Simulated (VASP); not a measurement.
Here is a VASP 6.6.1 calculation.

Contents of INCAR:

```
SYSTEM = LiBeF3
PREC = Accurate
ENCUT = 520
EDIFF = 1E-6
ISMEAR = 0
SIGMA = 0.02
LREAL = .FALSE.
LASPH = .TRUE.
NELM = 100
ALGO = Normal
ISIF = 2
LWAVE = .FALSE.
LCHARG = .FALSE.
GGA = PE
NBANDS = 37
```

The input KPOINTS:

```
regular mesh
0
G
  8 8 6
  0 0 0
```

File POSCAR:

```
LiBeF3
1.0
    8.3656243626     -1.4088828712     -0.0144289027
    8.3656243626      1.4088828712     -0.0144289027
   -0.3011719224      0.0000000000      4.6888200256
Li Be F
2 2 6
Direct
    0.6520444179      0.6520444179      0.4090190416
    0.3535546546      0.3535546546      0.4720338154
    0.0042579604      0.0042579604      0.6013447082
    0.2387290962      0.2387290962      0.9460735241
    0.0795408020      0.0795408020      0.4209307223
    0.9218554481      0.9218554481      0.4276309612
    0.6928468346      0.6928468346      0.8392524783
    0.3194576245      0.3194576245      0.8358339164
    0.5087650201      0.5087650201      0.7711096443
    0.2356688924      0.2356688924      0.2767711884
```

Potentials or basis: VASP PAW PBE potentials, release 64 (Li_sv, Be, F).

Run with:

```bash
$ cat potpaw_PBE.64/Li_sv/POTCAR potpaw_PBE.64/Be/POTCAR potpaw_PBE.64/F/POTCAR > POTCAR
$ mpirun -np 1 vasp_std > vasp.out
```

(1) Estimate the band gap on the k mesh.

(2) What does it give for the largest force?

Results:

(1) 7.22 eV.

(2) 0.050 eV/Å.

Cost: the PBE single point behind this (10 atoms in its input) took 8 min of wall time on one MPI rank of Intel Xeon 6975P-C (Granite Rapids). The host was shared with other jobs, which can slow a run.
